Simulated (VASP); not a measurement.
## SnSe: single point with r2SCAN

Crystal: SnSe.

```
CELL_PARAMETERS angstrom
-0.10033 2.95983 2.95983
2.95983 -0.10033 2.95983
2.95983 2.95983 -0.10033
ATOMIC_POSITIONS crystal
Sn 0.00000 0.00000 0.00000
Se 0.50000 0.50000 0.50000
```

```json
{
  "Program": "VASP 6.6.1",
  "Task": "single point",
  "Functional": "r2SCAN",
  "Potentials or basis": "VASP PAW PBE potentials, release 64 (Sn_d, Se)",
  "Cutoff": "550 eV",
  "k mesh": "6 × 6 × 6",
  "Occupations": "gaussian, width 0.05 eV",
  "Spin": "no spin polarisation",
  "Dipole correction": "no",
  "Further INCAR settings": "ALGO = Normal; EDIFF = 1e-06; NBANDS = 17"
}
```

```json
{
  "Pressure": "-0.4 GPa",
  "Band gap on the k mesh": "0.13 eV (least direct gap 0.44 eV)"
}
```

Stress tensor (GPa, compression positive):
```
-0.44  0.60  0.60
 0.60 -0.44  0.60
 0.60  0.60 -0.44
```

Levels at points of the mesh, in eV from the valence-band top:
```tsv
k point	band 6	band 7	band 8	band 9	band 10	band 11	band 12	band 13	band 14	band 15
(0.00, 0.00, 0.00)	-14.78	-5.32	-2.82	-2.82	-2.41	4.23	4.37	4.37	5.78	5.78
(0.50, 0.00, 0.00)	-13.83	-8.68	-2.44	-2.29	0.00	0.49	1.09	1.33	8.46	9.85
(0.50, 0.50, 0.00)	-13.50	-6.40	-5.99	-4.32	-3.97	3.09	5.27	5.45	6.15	10.51
(0.50, 0.50, 0.50)	-13.74	-8.43	-2.57	-2.57	-0.31	0.13	0.83	0.83	8.65	10.63
```

Run time: 110 s on 1 thread of AMD EPYC (Zen 3), on a shared host, peak memory 0.17 GiB.

Caveat: semilocal functionals underestimate gaps, and a narrow one can read as zero; the PAW data sets were made with another functional, which shifts forces and pressure a little; spin-orbit coupling is left out, which moves the levels of the heavy elements. A k mesh can miss the band edges.
